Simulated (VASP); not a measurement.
A run of VASP 6.6.1 is set up as follows.

Contents of INCAR:

```
PREC     = Accurate       # precision mode
ENCUT    = 600            # plane-wave cutoff, eV
EDIFF    = 1E-6           # SCF threshold, eV
ISMEAR   = 0              # smearing method
SIGMA    = 0.01           # smearing width, eV
LREAL    = False          # projectors in reciprocal space
LASPH    = True           # aspherical terms in the spheres
NELM     = 120            # most SCF steps
ALGO     = Normal         # electronic algorithm
ISIF     = 2              # what is computed and relaxed
LWAVE    = False          # write WAVECAR
LCHARG   = False          # write CHGCAR
GGA      = PE             # functional
NBANDS   = 19             # bands
GGA_COMPAT= False
```

The input KPOINTS:

```
regular mesh
0
Gamma
  8 8 8
```

POSCAR

```
ZrO2
1.0
    0.0000000000      2.5748384134      2.5748384134
    2.5748384134      0.0000000000      2.5748384134
    2.5748384134      2.5748384134      0.0000000000
Zr O
1 2
Direct
    0.0000000000      0.0000000000      0.0000000000
    0.2500000000      0.2500000000      0.2500000000
    0.7500000000      0.7500000000      0.7500000000
```

Potentials or basis: VASP PAW PBE potentials, release 64 (Zr_sv, O).

Run with:

```bash
$ cat potpaw_PBE.64/Zr_sv/POTCAR potpaw_PBE.64/O/POTCAR > POTCAR
$ mpirun -np 1 vasp_std > vasp.out
```

(1) Estimate the band gap on the k mesh.

(2) Predict the pressure.

## Answers

(1) 3.26 eV (least direct gap 3.67 eV).

(2) -4.4 GPa.

Caveat: the cell stands under tension.

Cost: the PBE single point behind this (3 atoms in its input) took 35 s of wall time on one MPI rank of Intel Xeon 8259CL. The host was shared, so the time is rough.
